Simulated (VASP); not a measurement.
The system is Co.

```
Co
1.0
     2.45839    0.00000    0.00000
    -1.22920    2.12903    0.00000
     0.00000    0.00000    3.96069
Co
2
Direct
  0.33333 0.66667 0.25000
  0.66667 0.33333 0.75000
```

Base run:

| Quantity | Value |
| --- | --- |
| Program | VASP 6.6.1 |
| Functional | PBE |
| Potentials or basis | VASP PAW PBE potentials, release 64 (Co) |
| Cutoff | 520 eV |
| k mesh | 15 × 15 × 8 |
| Occupations | fermi-dirac, width 0.1 eV |
| Spin | no spin polarisation |

Its results: band gap on the k mesh zero (band 9 reaches 11.23 eV, above the bottom of band 10 at 9.68 eV); pressure -0.6 GPa.

Problem. After a change of settings the same cell gave: band gap on the k mesh zero (band 9 reaches 11.25 eV, above the bottom of band 10 at 10.89 eV); pressure 14.1 GPa. Which change was it?
A. k mesh from 15 × 15 × 8 to 16 × 16 × 9; further incar settings from ALGO = Normal; EDIFF = 1e-06; NBANDS = 16 to ALGO = Normal; EDIFF = 1e-07; NBANDS = 16
B. k mesh from 15 × 15 × 8 to 2 × 2 × 2
C. occupations from fermi-dirac, width 0.1 eV to gaussian, width 0.2 eV
D. occupations from fermi-dirac, width 0.1 eV to gaussian, width 0.03 eV; further incar settings from ALGO = Normal; EDIFF = 1e-06; NBANDS = 16 to ALGO = Normal; EDIFF = 1e-07; NBANDS = 16

Solution. B.

Caveats: some runs use coarse meshes; the run has no spin polarisation.

Cost: 16 timed runs behind this (PBE single point; inputs of 2 atoms) needed 4.7 to 76 s of wall time each (median 35 s), on one MPI rank of various AMD EPYC and Intel Xeon processors. Launch command: `mpirun -np 1 vasp_std > vasp.out`. The hosts were shared with other jobs, which can slow a run.
